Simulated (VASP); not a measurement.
# HfO2 (Fm-3m) in VASP: further runs

Runs on HfO2. Level: PBE. Tasks: single point, relaxation of cell and atoms.

Program: VASP 6.6.1. These are calculated values, not measurements. Logs are shortened: lines on timing, memory, paths and dates and some standing lists are left out, and cuts for length are marked.

## Step 1: The cell of the first run

It takes space group Fm-3m (No. 225, cubic). Conventional cell: a = 5.097 Å, b = 5.097 Å, c = 5.097 Å, α = 90.00°, β = 90.00°, γ = 90.00°. Hf (site symmetry m-3m) has 8 O at 2.21 Å within 2.9 Å. Within 2.9 Å of O (site symmetry -43m) lie 4 Hf at 2.21 Å and 6 O at 2.55 Å.

## Step 2: Single point, PBE

File INCAR:

```
PREC     = Accurate       # precision mode
ENCUT    = 600            # plane-wave cutoff, eV
EDIFF    = 1E-6           # SCF threshold, eV
ISMEAR   = 0              # smearing method
SIGMA    = 0.01           # smearing width, eV
LREAL    = False          # projectors in reciprocal space
LASPH    = True           # aspherical terms in the spheres
NELM     = 120            # most SCF steps
ALGO     = Normal         # electronic algorithm
ISIF     = 2              # what is computed and relaxed
LWAVE    = False          # write WAVECAR
LCHARG   = True           # write CHGCAR
GGA      = PE             # functional
LELF     = True           # ELF
LVHAR    = True         
NBANDS   = 18             # bands
GGA_COMPAT= False
```

File KPOINTS:

```
regular mesh
0
Gamma
  5 5 5
```

File POSCAR:

```
HfO2
1.0
    0.0000000000      2.5487207972      2.5487207972
    2.5487207972      0.0000000000      2.5487207972
    2.5487207972      2.5487207972      0.0000000000
Hf O
1 2
Direct
    0.0000000000      0.0000000000      0.0000000000
    0.2500000000      0.2500000000      0.2500000000
    0.7500000000      0.7500000000      0.7500000000
```

Potentials or basis: VASP PAW PBE potentials, release 64 (Hf_pv, O).

On the command line:

```bash
> cat potpaw_PBE.64/Hf_pv/POTCAR potpaw_PBE.64/O/POTCAR > POTCAR
> mpirun -np 1 vasp_std > vasp.out
```

OUTCAR:

```text
PREC = Accurate
   ENCUT = 600
   EDIFF = 1E-6
   ISMEAR = 0
   LREAL = False
   LASPH = True
   NELM = 120
   ISIF = 2
   GGA = PE

 ion  position               nearest neighbor table
   1  0.000  0.000  0.000-   2 2.21   3 2.21   3 2.21   3 2.21   3 2.21   2 2.21   2 2.21   2 2.21

   2  0.250  0.250  0.250-   1 2.21   1 2.21   1 2.21   1 2.21
   3  0.750  0.750  0.750-   1 2.21   1 2.21   1 2.21   1 2.21

  LATTYP: Found a face centered cubic cell.
 ALAT       =     5.0974415944

  Lattice vectors:

 A1 = (   0.0000000000,   2.5487207972,   2.5487207972)
 A2 = (   2.5487207972,   0.0000000000,   2.5487207972)
 A3 = (   2.5487207972,   2.5487207972,   0.0000000000)

Analysis of symmetry for initial positions (statically):
=====================================================================
 Subroutine PRICEL returns:
 Original cell was already a primitive cell.

 Routine SETGRP: Setting up the symmetry group for a
 face centered cubic supercell.

 Subroutine GETGRP returns: Found 48 space group operations
 (whereof 48 operations were pure point group operations)
 out of a pool of 48 trial point group operations.

The static configuration has the point symmetry O_h .

Analysis of symmetry for dynamics (positions and initial velocities):
=====================================================================
 Subroutine PRICEL returns:
 Original cell was already a primitive cell.

 Routine SETGRP: Setting up the symmetry group for a
 face centered cubic supercell.

 Subroutine GETGRP returns: Found 48 space group operations
 (whereof 48 operations were pure point group operations)
 out of a pool of 48 trial point group operations.

The dynamic configuration has the point symmetry O_h .

 Subroutine INISYM returns: Found 48 space group operations
 (whereof 48 operations are pure point group operations),
 and found     1 'primitive' translations

----------------------------------------------------------------------------------------

                                     Primitive cell

  volume of cell :      33.1129

  direct lattice vectors                    reciprocal lattice vectors
     0.000000000  2.548720797  2.548720797    -0.196176843  0.196176843  0.196176843
     2.548720797  0.000000000  2.548720797     0.196176843 -0.196176843  0.196176843
     2.548720797  2.548720797  0.000000000     0.196176843  0.196176843 -0.196176843

  length of vectors
     3.604435518  3.604435518  3.604435518     0.339788260  0.339788260  0.339788260

  position of ions in fractional coordinates (direct lattice)
     0.000000000  0.000000000  0.000000000
     0.250000000  0.250000000  0.250000000
     0.750000000  0.750000000  0.750000000

  ion indices of the primitive-cell ions
   primitive index   ion index
                 1           1
                 2           2
                 3           3

----------------------------------------------------------------------------------------

 KPOINTS: regular mesh

Automatic generation of k-mesh.
 Grid dimensions read from file:
 generate k-points for:    5    5    5

 Generating k-lattice:

  Cartesian coordinates                     Fractional coordinates (reciprocal lattice)
    -0.039235369  0.039235369  0.039235369     0.200000000  0.000000000  0.000000000
     0.039235369 -0.039235369  0.039235369     0.000000000  0.200000000  0.000000000
     0.039235369  0.039235369 -0.039235369     0.000000000  0.000000000  0.200000000

  Length of vectors
     0.067957652  0.067957652  0.067957652

  Shift w.r.t. Gamma in fractional coordinates (k-lattice)
     0.000000000  0.000000000  0.000000000

 Subroutine IBZKPT returns following result:
 ===========================================

 Found     10 irreducible k-points:

 Following reciprocal coordinates:
            Coordinates               Weight
  0.000000  0.000000  0.000000      1.000000
  0.200000  0.000000  0.000000      8.000000
  0.400000  0.000000  0.000000      8.000000
  0.200000  0.200000  0.000000      6.000000
  0.400000  0.200000  0.000000     24.000000
 -0.400000  0.200000  0.000000     24.000000
 -0.200000  0.200000  0.000000     12.000000
  0.400000  0.400000  0.000000      6.000000
 -0.400000  0.400000  0.000000     12.000000
 -0.400000  0.400000  0.200000     24.000000
   k-points           NKPTS =     10   k-points in BZ     NKDIM =     10   number of bands    NBANDS=     18
   number of dos      NEDOS =    301   number of ions     NIONS =      3
   total plane-waves  NPLWV =  27000
   dimension x,y,z NGX =    30 NGY =   30 NGZ =   30
   dimension x,y,z NGXF=    60 NGYF=   60 NGZF=   60
   ions per type =               1   2
   NGX,Y,Z   is equivalent  to a cutoff of  13.84, 13.84, 13.84 a.u.
   NGXF,Y,Z  is equivalent  to a cutoff of  27.67, 27.67, 27.67 a.u.
 SYSTEM =  unknown system
   PREC   = accura    normal or accurate (medium, high low for compatibility)
   ISTART =      0    job   : 0-new  1-cont  2-samecut
   ICHARG =      2    charge: 1-file 2-atom 10-const
   ISPIN  =      1    spin polarized calculation?
   LNONCOLLINEAR =      F non collinear calculations
   LSORBIT =      F    spin-orbit coupling
   LASPH  =      T    aspherical Exc in radial PAW
   ENCUT  =  600.0 eV  44.10 Ry    6.64 a.u.   7.20  7.20  7.20*2*pi/ulx,y,z
   NELM   =    120;   NELMIN=  2; NELMDL= -5     # of ELM steps
   EDIFF  = 0.1E-05   stopping-criterion for ELM
   LREAL  =      F    real-space projection
   EDIFFG = 0.1E-04   stopping-criterion for IOM
   NSW    =      0    number of steps for IOM
   IBRION =     -1    ionic relax: 0-MD 1-quasi-New 2-CG
   NFREE  =      0    steps in history (QN), initial steepest desc. (CG)
   ISIF   =      2    stress and relaxation
   ISYM   =      2    0-nonsym 1-usesym 2-fastsym
   POTIM  = 0.5000    time-step for ionic-motion
   TEBEG  =    0.0;   TEEND  =   0.0 temperature during run
   PSTRESS=    0.0 pullay stress
   NELECT =      22.0000    total number of electrons
   NUPDOWN=      -1.0000    fix difference up-down
   EMIN   =  10.00;   EMAX   =-10.00  energy-range for DOS
   EFERMI =   0.00;   METHOD = LEGACY
   ISMEAR =     0;   SIGMA  =   0.01  broadening in eV -4-tet -1-fermi 0-gaus
   EFERMI_NEDOS =   21; number of points for ismear=-14 and -15
   IALGO  =     38    algorithm
   IMIX   =      4    mixing-type and parameters
     AMIX     =   0.40;   BMIX     =  1.00
     AMIX_MAG =   1.60;   BMIX_MAG =  1.00
  volume/ion in A,a.u.               =      11.04        74.49
  Fermi-wavevector in a.u.,A,eV,Ry     =   1.428511  2.699494 27.764627  2.040642
  Thomas-Fermi vector in A             =   2.548564
   LORBIT       =      0    0 simple, 1 ext, 2 COOP (PROOUT), +10 PAW based schemes
   GGA     = PE    functional components
   LHFCALC =     F    Hartree Fock is set to
   AEXX    =    0.0000 exact exchange contribution
   IVDW    =     0    specifies the selected vdW correction
   LEPSILON=     F    determine dielectric tensor
   LRPA    =     F    only Hartree local field effects (RPA)
 non-spin polarized calculation
 Gauss-broadening in eV      SIGMA  =   0.01
  energy-cutoff  :      600.00
  volume of cell :       33.11
 maximum number of plane-waves:      1117
 NGX is ok and might be reduce to    30
   NGX = 15   NGY = 15   NGZ = 15

 number of electron      21.9999994 magnetization

 Free energy of the ion-electron system (eV)
  ---------------------------------------------------
  ext. energy  EPLUGINS =         0.00000000
  ---------------------------------------------------
  free energy    TOTEN  =       -30.24853628 eV

  energy without entropy =      -30.24853628  energy(sigma->0) =      -30.24853628

 E-fermi :   4.1063     XC(G=0): -11.7519

 val. band max:        3.9453110517   @ k =  -0.4000   0.4000   0.0000
 cond. band min:       7.9818490570   @ k =   0.0000   0.0000   0.0000
 fundamental gap:      4.0365380053
 Fermi energy:         4.1062658774

 k-point     1 :       0.0000    0.0000    0.0000
  band No.  band energies     occupation
      1     -25.6220      2.00000
      2     -25.6220      2.00000
      3     -25.6220      2.00000
      4     -14.4914      2.00000
      5     -11.5401      2.00000
      6      -1.1041      2.00000
[... 10 lines left out ...]
     17      14.3581      0.00000
     18      17.5359      0.00000

 k-point     2 :       0.2000    0.0000    0.0000
  band No.  band energies     occupation
      1     -25.7666      2.00000
      2     -25.6380      2.00000
      3     -25.6380      2.00000
      4     -14.0217      2.00000
      5     -11.9016      2.00000
      6      -0.7524      2.00000
[... 10 lines left out ...]
     17      13.8180      0.00000
     18      17.0557      0.00000

 k-point     3 :       0.4000    0.0000    0.0000
  band No.  band energies     occupation
      1     -25.9860      2.00000
      2     -25.6639      2.00000
      3     -25.6639      2.00000
      4     -13.3527      2.00000
      5     -12.2489      2.00000
      6      -0.1750      2.00000
[... 10 lines left out ...]
     17      13.4928      0.00000
     18      16.1953      0.00000

 k-point     4 :       0.2000    0.2000    0.0000
  band No.  band energies     occupation
      1     -25.7775      2.00000
      2     -25.6617      2.00000
      3     -25.6617      2.00000
      4     -13.8415      2.00000
      5     -12.0288      2.00000
      6      -0.6849      2.00000
[... 81 lines left out ...]
      4     -12.6815      2.00000
      5     -12.6493      2.00000
      6      -1.7959      2.00000
[... 10 lines left out ...]
     17      14.9890      0.00000
     18      17.5082      0.00000

 k-point     9 :      -0.4000    0.4000    0.0000
  band No.  band energies     occupation
      1     -25.9895      2.00000
      2     -25.8049      2.00000
      3     -25.7217      2.00000
      4     -12.7355      2.00000
      5     -12.4717      2.00000
      6      -1.7983      2.00000
[... 10 lines left out ...]
     17      17.0344      0.00000
     18      17.4859      0.00000

 k-point    10 :      -0.4000    0.4000    0.2000
  band No.  band energies     occupation
      1     -25.9379      2.00000
      2     -25.8283      2.00000
      3     -25.7186      2.00000
      4     -12.6820      2.00000
      5     -12.5979      2.00000
      6      -1.0549      2.00000
[... 10 lines left out ...]
     17      15.9471      0.00000
     18      17.4351      0.00000

------------------------ aborting loop because EDIFF is reached ----------------------------------------

  FORCE on cell =-STRESS in cart. coord.  units (eV):
  Direction    XX          YY          ZZ          XY          YZ          ZX
  --------------------------------------------------------------------------------------
  -------------------------------------------------------------------------------------
  Total       -0.7937699     -0.7937699     -0.7937699      0.0000000     -0.0000000      0.0000000
  in kB      -38.4068257    -38.4068257    -38.4068257      0.0000000     -0.0000000      0.0000000
  external PRESSURE =     -38.4068257 kB  Pullay stress =       0.0000000 kB

 VOLUME and BASIS-vectors are now :
 -----------------------------------------------------------------------------
  energy-cutoff  :      600.00
  volume of cell :       33.11
      direct lattice vectors                 reciprocal lattice vectors
     0.000000000  2.548720797  2.548720797    -0.196176843  0.196176843  0.196176843
     2.548720797  0.000000000  2.548720797     0.196176843 -0.196176843  0.196176843
     2.548720797  2.548720797  0.000000000     0.196176843  0.196176843 -0.196176843

 POSITION                                       TOTAL-FORCE (eV/Angst)
 -----------------------------------------------------------------------------------
      0.00000      0.00000      0.00000         0.000000     -0.000000      0.000000
      1.27436      1.27436      1.27436         0.000000      0.000000      0.000000
      3.82308      3.82308      3.82308        -0.000000     -0.000000     -0.000000
 -----------------------------------------------------------------------------------
    total drift:                                0.000000     -0.000000      0.000000

  FREE ENERGIE OF THE ION-ELECTRON SYSTEM (eV)
  ---------------------------------------------------
  free  energy   TOTEN  =       -30.2485362847 eV

  energy  without entropy=      -30.2485362847  energy(sigma->0) =      -30.24853628
```

It took 14 s on 1 thread of Intel Xeon Platinum 8259CL at 2.50GHz (Skylake/Cascade Lake), shared host; peak memory 0.17 GiB.

What came out:

| Item | Value |
| --- | --- |
| Free energy | -30.2485 eV |
| Pressure | -3.8 GPa |
| Band gap on the k mesh | 4.04 eV (least direct gap 4.37 eV) |

Levels at points of the mesh, in eV from the valence-band top:
| k point | band 7 | band 8 | band 9 | band 10 | band 11 | band 12 | band 13 | band 14 | band 15 | band 16 |
| --- | --- | --- | --- | --- | --- | --- | --- | --- | --- | --- |
| (0.00, 0.00, 0.00) | -5.05 | -5.05 | -0.40 | -0.40 | -0.40 | 4.04 | 4.04 | 5.90 | 10.41 | 10.41 |

Caveat: the k points lie up to 0.43 Å⁻¹ apart; spin-orbit coupling is left out, which moves the levels of the heavy elements; an odd mesh through Γ misses points on the zone boundary, where band edges can lie.

## Step 3: Relaxation of cell and atoms, PBE

This run uses another cell than the first one, of 11.15 Å³/atom.

File INCAR:

```
ALGO     = Normal         # electronic algorithm
EDIFF    = 1E-7           # SCF threshold, eV
EDIFFG   = -0.03          # ionic threshold
ENCUT    = 600            # plane-wave cutoff, eV
GGA      = PE             # functional
GGA_COMPAT= False        
IBRION   = 2              # ionic algorithm
ISIF     = 3              # what is computed and relaxed
ISMEAR   = 0              # smearing method
LASPH    = True           # aspherical terms in the spheres
LCHARG   = False          # write CHGCAR
LREAL    = False          # projectors in reciprocal space
LWAVE    = False          # write WAVECAR
NELM     = 120            # most SCF steps
NELMIN   = 4            
NSW      = 60             # ionic steps
PREC     = Accurate       # precision mode
SIGMA    = 0.01           # smearing width, eV
```

File KPOINTS:

```
k-points
0
Gamma
  5 5 5
```

File POSCAR:

```
HfO2
1.0
    0.0000000000      2.5575000000      2.5575000000
    2.5575000000      0.0000000000      2.5575000000
    2.5575000000      2.5575000000      0.0000000000
Hf O
1 2
Direct
    0.0000000000      0.0000000000      0.0000000000
    0.2500000000      0.2500000000      0.2500000000
    0.7500000000      0.7500000000      0.7500000000
```

Potentials or basis: VASP PAW PBE potentials, release 64 (Hf_pv, O).

On the command line:

```bash
> cat potpaw_PBE.64/Hf_pv/POTCAR potpaw_PBE.64/O/POTCAR > POTCAR
> mpirun -np 1 vasp_std > vasp.out
```

Wall time 39 s (1 thread of Intel Xeon Platinum 8259CL at 2.50GHz (Skylake/Cascade Lake), shared host); peak memory 0.17 GiB.

Results (log left out):

- Free energy: -30.2561 eV
- Relaxed volume: 10.87 Å³/atom
- Relaxed cell: a = 3.586 Å, b = 3.586 Å, c = 3.586 Å, α = 60.00°, β = 60.00°, γ = 60.00°
- Space group after relaxing (to 0.1 Å): Fm-3m (No. 225)
- Energy gained by relaxing: 5.8 meV/atom
- Ionic steps: 3
- Pressure after relaxing: 0.0 GPa
- Band gap on the k mesh: 4.08 eV (least direct gap 4.43 eV)

The path:
```
step  energy change (eV)  largest force (eV/Å)  pressure (GPa)  volume (Å³)
   1              0.0000                0.0000           -6.24        33.46
   2              0.0194                0.0000           10.18        31.40
   3             -0.0173                0.0000           -0.04        32.60
```

Final structure:
```yaml
crystal:
  lattice:
    - [0.00000, 2.53546, 2.53546]
    - [2.53546, 0.00000, 2.53546]
    - [2.53546, 2.53546, 0.00000]
  atoms:
    - { symbol: Hf, position: [0.00000, 0.00000, 0.00000] }
    - { symbol: O, position: [0.25000, 0.25000, 0.25000] }
    - { symbol: O, position: [0.75000, 0.75000, 0.75000] }
```

Levels at points of the mesh, in eV from the valence-band top:
```
           k point  band 9  band 10  band 11  band 12  band 13  band 14
(0.00, 0.00, 0.00)   -0.41    -0.41    -0.41     4.08     4.08     6.03
```

Caveat: the k points lie up to 0.43 Å⁻¹ apart in the final cell; spin-orbit coupling is left out, which moves the levels of the heavy elements; an odd mesh through Γ misses points on the zone boundary, where band edges can lie. A hybrid or GW would open this gap; PBE tends to underestimate it.
